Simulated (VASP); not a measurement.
# HfB2 (P6/mmm) in VASP: further runs, part 2 of 2

VASP 6.6.1. Earlier steps stand in the parts before.

## 3. Single point, LDA

This run uses another cell than the first one, of 9.51 Å³/atom.

Input file INCAR:

```
PREC = Accurate
ENCUT = 500
EDIFF = 1E-6
ISMEAR = 0
SIGMA = 0.1
LREAL = F
LASPH = T
NELM = 120
ALGO = Normal
ISIF = 2
LWAVE = F
LCHARG = F
NBANDS = 15
GGA_COMPAT = F
```

Input file KPOINTS:

```
Automatic mesh
0
Gamma
  15 15 12
```

Input file POSCAR:

```
HfB2
1.0
    3.1031049635      0.0000000000      0.0000000000
   -1.5515524818      2.6873677290      0.0000000000
    0.0000000000      0.0000000000      3.4221915846
Hf B
1 2
Direct
    0.0000000000      0.0000000000      0.0000000000
    0.3333333333      0.6666666667      0.5000000000
    0.6666666667      0.3333333333      0.5000000000
```

Potentials or basis: VASP PAW LDA potentials, release 64 (Hf_pv, B).

On the command line:

```bash
> cat potpaw_LDA.64/Hf_pv/POTCAR potpaw_LDA.64/B/POTCAR > POTCAR
> mpirun -np 1 vasp_std > vasp.out
```

OUTCAR:

```text
PREC = Accurate
   ENCUT = 500
   EDIFF = 1E-6
   ISMEAR = 0
   LREAL = F
   LASPH = T
   NELM = 120
   ISIF = 2

 ion  position               nearest neighbor table
   1  0.000  0.000  0.000-   2 2.48   3 2.48   2 2.48   3 2.48   3 2.48   3 2.48   2 2.48   2 2.48
                             3 2.48   3 2.48   2 2.48   2 2.48
   2  0.333  0.667  0.500-   3 1.79   3 1.79   3 1.79   1 2.48   1 2.48   1 2.48   1 2.48   1 2.48
                             1 2.48
   3  0.667  0.333  0.500-   2 1.79   2 1.79   2 1.79   1 2.48   1 2.48   1 2.48   1 2.48   1 2.48
                             1 2.48

  LATTYP: Found a hexagonal cell.
 ALAT       =     3.1031049635
 C/A-ratio  =     1.1028281753

  Lattice vectors:

 A1 = (   3.1031049635,   0.0000000000,   0.0000000000)
 A2 = (  -1.5515524818,   2.6873677290,   0.0000000000)
 A3 = (   0.0000000000,   0.0000000000,   3.4221915846)

Analysis of symmetry for initial positions (statically):
=====================================================================
 Subroutine PRICEL returns:
 Original cell was already a primitive cell.

 Routine SETGRP: Setting up the symmetry group for a
 hexagonal supercell.

 Subroutine GETGRP returns: Found 24 space group operations
 (whereof 24 operations were pure point group operations)
 out of a pool of 24 trial point group operations.

The static configuration has the point symmetry D_6h.

Analysis of symmetry for dynamics (positions and initial velocities):
=====================================================================
 Subroutine PRICEL returns:
 Original cell was already a primitive cell.

 Routine SETGRP: Setting up the symmetry group for a
 hexagonal supercell.

 Subroutine GETGRP returns: Found 24 space group operations
 (whereof 24 operations were pure point group operations)
 out of a pool of 24 trial point group operations.

The dynamic configuration has the point symmetry D_6h.

 Subroutine INISYM returns: Found 24 space group operations
 (whereof 24 operations are pure point group operations),
 and found     1 'primitive' translations

[... 131 lines left out ...]
 maximum number of plane-waves:       751
 NGX is ok and might be reduce to    24

 number of electron      16.0000000 magnetization

 Free energy of the ion-electron system (eV)
  ---------------------------------------------------
  ext. energy  EPLUGINS =         0.00000000
  ---------------------------------------------------
  free energy    TOTEN  =       -28.95382068 eV

  energy without entropy =      -28.95267290  energy(sigma->0) =      -28.95324679

 E-fermi :   8.0007     XC(G=0): -12.9111

 val. band max:        7.9987668429   @ k =   0.4000   0.1333   0.0000
 cond. band min:       8.0322113793   @ k =   0.1333   0.1333   0.2500
 fundamental gap:      0.0334445364
 Fermi energy:         8.0007003517

 k-point     1 :       0.0000    0.0000    0.0000
  band No.  band energies     occupation
      1     -22.3686      2.00000
      2     -21.8086      2.00000
      3     -21.8086      2.00000
      4      -5.7993      2.00000
      5       4.9012      2.00000
      6       4.9807      2.00000
      7       4.9807      2.00000
      8       5.3584      2.00000
      9      12.1281      0.00000
     10      12.1281      0.00000
     11      12.8468      0.00000
     12      12.8468      0.00000
     13      13.1609      0.00000
     14      13.1609      0.00000
[... 401 lines left out ...]
      2     -22.2114      2.00000
      3     -22.1995      2.00000
      4      -1.1590      2.00000
      5      -0.6313      2.00000
      6       1.8857      2.00000
      7       4.3313      2.00000
      8       6.9156      2.00000
      9       7.7174      1.99994
     10      11.0890      0.00000
     11      12.7415      0.00000
     12      15.1444      0.00000
     13      17.4092      0.00000
     14      18.5352      0.00000
     15      18.8250      0.00000

 [... further k-points ...]

------------------------ aborting loop because EDIFF is reached ----------------------------------------

  FORCE on cell =-STRESS in cart. coord.  units (eV):
  Direction    XX          YY          ZZ          XY          YZ          ZX
  --------------------------------------------------------------------------------------
  -------------------------------------------------------------------------------------
  Total        0.0872750      0.0872750      0.1903924     -0.0000000     -0.0000000     -0.0000000
  in kB        4.8997364      4.8997364     10.6888813     -0.0000000     -0.0000000     -0.0000000
  external PRESSURE =       6.8294513 kB  Pullay stress =       0.0000000 kB

 VOLUME and BASIS-vectors are now :
 -----------------------------------------------------------------------------
  energy-cutoff  :      500.00
  volume of cell :       28.54
      direct lattice vectors                 reciprocal lattice vectors
     3.103104963  0.000000000  0.000000000     0.322257871  0.186055669  0.000000000
    -1.551552482  2.687367729  0.000000000     0.000000000  0.372111338  0.000000000
     0.000000000  0.000000000  3.422191585     0.000000000  0.000000000  0.292210408

 POSITION                                       TOTAL-FORCE (eV/Angst)
 -----------------------------------------------------------------------------------
      0.00000      0.00000      0.00000        -0.000000      0.000000      0.000000
     -0.00000      1.79158      1.71110         0.000000     -0.000000      0.000000
      1.55155      0.89579      1.71110        -0.000000      0.000000     -0.000000
 -----------------------------------------------------------------------------------
    total drift:                               -0.000000      0.000000     -0.000000

  FREE ENERGIE OF THE ION-ELECTRON SYSTEM (eV)
  ---------------------------------------------------
  free  energy   TOTEN  =       -28.9538206847 eV

  energy  without entropy=      -28.9526728983  energy(sigma->0) =      -28.95324679
```

stdout:

```text
POSCAR found type information on POSCAR HfB
 POSCAR found :  2 types and       3 ions
 scaLAPACK will be used
 LDA part: xc-table for (Slater(with rela. corr.)+CA(PZ))
 , standard interpolation
 POSCAR, INCAR and KPOINTS ok, starting setup
 FFT: planning ... GRIDC
 FFT: planning ... GRID_SOFT
 FFT: planning ... GRID
 WAVECAR not read
 entering main loop
```

Run time: 46 s. Hardware: 1 thread of Intel Xeon 8259CL, shared host; peak memory 0.2 GiB.

What came out:

```
Free energy            : -28.9538 eV
Pressure               : 0.7 GPa
Band gap on the k mesh : zero (bands 8 and 9 overlap by 1.02 eV)
```

Stress tensor (GPa, compression positive):
```
0.49 0.00 0.00
0.00 0.49 0.00
0.00 0.00 1.07
```

Levels at points of the mesh, in eV from the Fermi level:
```csv
k point,band 6,band 7,band 8,band 9,band 10,band 11
"(0.00, 0.00, 0.00)",-3.02,-3.02,-2.64,4.13,4.13,4.85
"(0.00, 0.00, 0.50)",-1.21,-1.21,0.24,0.24,0.97,0.97
```

Caveat: spin-orbit coupling is left out, which moves the levels of the heavy elements.

## 4. Single point, LDA

This run uses another cell than the first one, of 9.51 Å³/atom.

Input file INCAR:

```
PREC     = Accurate       # precision mode
ENCUT    = 500            # plane-wave cutoff, eV
EDIFF    = 1E-6           # SCF threshold, eV
ISMEAR   = -1             # smearing method
SIGMA    = 0.15           # smearing width, eV
LREAL    = False          # projectors in reciprocal space
LASPH    = True           # aspherical terms in the spheres
NELM     = 120            # most SCF steps
ALGO     = Normal         # electronic algorithm
ISIF     = 2              # what is computed and relaxed
LWAVE    = False          # write WAVECAR
LCHARG   = False          # write CHGCAR
GGA      = CA             # functional
NBANDS   = 15             # bands
GGA_COMPAT= False
```

KPOINTS is that of step 3.

Input file POSCAR:

```
HfB2
1.0
    3.1037270482      0.0000000000      0.0000000000
   -1.5518635241      2.6879064701      0.0000000000
    0.0000000000      0.0000000000      3.4212829150
Hf B
1 2
Direct
    0.0000000000      0.0000000000      0.0000000000
    0.3333333333      0.6666666667      0.5000000000
    0.6666666667      0.3333333333      0.5000000000
```

On the command line:

```bash
> cat potpaw_LDA.64/Hf_pv/POTCAR potpaw_LDA.64/B/POTCAR > POTCAR
> mpirun -np 1 vasp_std > vasp.out
```

It took 48 s on 1 thread of Intel Xeon 8259CL, shared host; peak memory 0.2 GiB.

It converged, with:

* Free energy: -28.9622 eV
* Pressure: 0.7 GPa
* Band gap on the k mesh: zero (bands 8 and 9 overlap by 1.02 eV)

Stress tensor (GPa, compression positive):
```
0.50 0.00 0.00
0.00 0.50 0.00
0.00 0.00 1.07
```

Levels at points of the mesh, in eV from the Fermi level:
| k point | band 4 | band 5 | band 6 | band 7 | band 8 | band 9 | band 10 | band 11 | band 12 | band 13 |
| --- | --- | --- | --- | --- | --- | --- | --- | --- | --- | --- |
| (0.00, 0.00, 0.00) | -13.78 | -3.08 | -3.00 | -3.00 | -2.62 | 4.15 | 4.15 | 4.87 | 4.87 | 5.18 |
| (0.00, 0.00, 0.50) | -11.12 | -8.42 | -1.19 | -1.19 | 0.25 | 0.25 | 0.99 | 0.99 | 2.37 | 5.18 |

Caveat: spin-orbit coupling is left out, which moves the levels of the heavy elements.

## 5. Single point, LDA (9.80 Å³/atom)

This run uses another cell than the first one, of 9.80 Å³/atom.

Input file INCAR:

```
SYSTEM = HfB2
ALGO = Normal
EDIFF = 1E-6
ENCUT = 500
GGA = CA
GGA_COMPAT = .False.
ISIF = 2
ISMEAR = 0
LASPH = .True.
LCHARG = .False.
LREAL = .False.
LWAVE = .False.
NBANDS = 15
NELM = 120
PREC = Accurate
SIGMA = 0.1
```

Input file KPOINTS:

```
k-points
0
Gamma
  15 15 12
  0 0 0
```

Input file POSCAR:

```
HfB2
1.0
    3.1312779761      0.0000000000      0.0000000000
   -1.5656389881      2.7117662736      0.0000000000
    0.0000000000      0.0000000000      3.4617143542
Hf B
1 2
Direct
    0.0000000000      0.0000000000      0.0000000000
    0.3333333333      0.6666666667      0.5000000000
    0.6666666667      0.3333333333      0.5000000000
```

On the command line:

```bash
> cat potpaw_LDA.64/Hf_pv/POTCAR potpaw_LDA.64/B/POTCAR > POTCAR
> mpirun -np 1 vasp_std > vasp.out
```

Wall time 49 s (1 thread of Intel Xeon 8259CL, shared host); peak memory 0.19 GiB.

The run converged. Its results:

* Free energy: -28.9367 eV
* Pressure: -7.1 GPa
* Band gap on the k mesh: zero (bands 8 and 9 overlap by 1.01 eV)

Stress tensor (GPa, compression positive):
```
-7.27  0.00  0.00
 0.00 -7.27  0.00
 0.00  0.00 -6.83
```

Levels at points of the mesh, in eV from the Fermi level:
```csv
k point,band 4,band 5,band 6,band 7,band 8,band 9,band 10,band 11,band 12,band 13
"(0.00, 0.00, 0.00)",-13.64,-3.03,-2.94,-2.94,-2.68,3.98,3.98,4.66,4.66,5.05
"(0.00, 0.00, 0.50)",-11.12,-8.34,-1.19,-1.19,0.25,0.25,0.95,0.95,2.21,5.10
```

Caveat: the cell stands under tension; spin-orbit coupling is left out, which moves the levels of the heavy elements.

## 6. The runs side by side

```csv
cell,smearing,gap on the mesh (eV),pressure (GPa)
"a = 3.074, b = 3.074, c = 3.383 Å, angles 90.0, 90.0, 120.0°, 3 atoms",gaussian 0.1 eV,none,9.7
"a = 3.103, b = 3.103, c = 3.422 Å, angles 90.0, 90.0, 120.0°, 3 atoms",gaussian 0.1 eV,none,0.7
"a = 3.104, b = 3.104, c = 3.421 Å, angles 90.0, 90.0, 120.0°, 3 atoms",fermi-dirac 0.15 eV,none,0.7
"a = 3.131, b = 3.131, c = 3.462 Å, angles 90.0, 90.0, 120.0°, 3 atoms",gaussian 0.1 eV,none,-7.1
```

Alike in all rows: task single point; level LDA; potentials or basis VASP PAW LDA potentials, release 64 (Hf_pv, B); no spin polarisation; k mesh 15 × 15 × 12; cutoff (eV) 500.

Caveats: spin-orbit coupling is left out, which moves the levels of the heavy elements; the cell stands under pressure (at least some runs); the cell stands under tension (at least some runs).

Total energies depend on the potentials used, so only differences within one code and one set of settings carry meaning.

The gap in the log of VASP goes by the Fermi energy; the results here count the filled bands.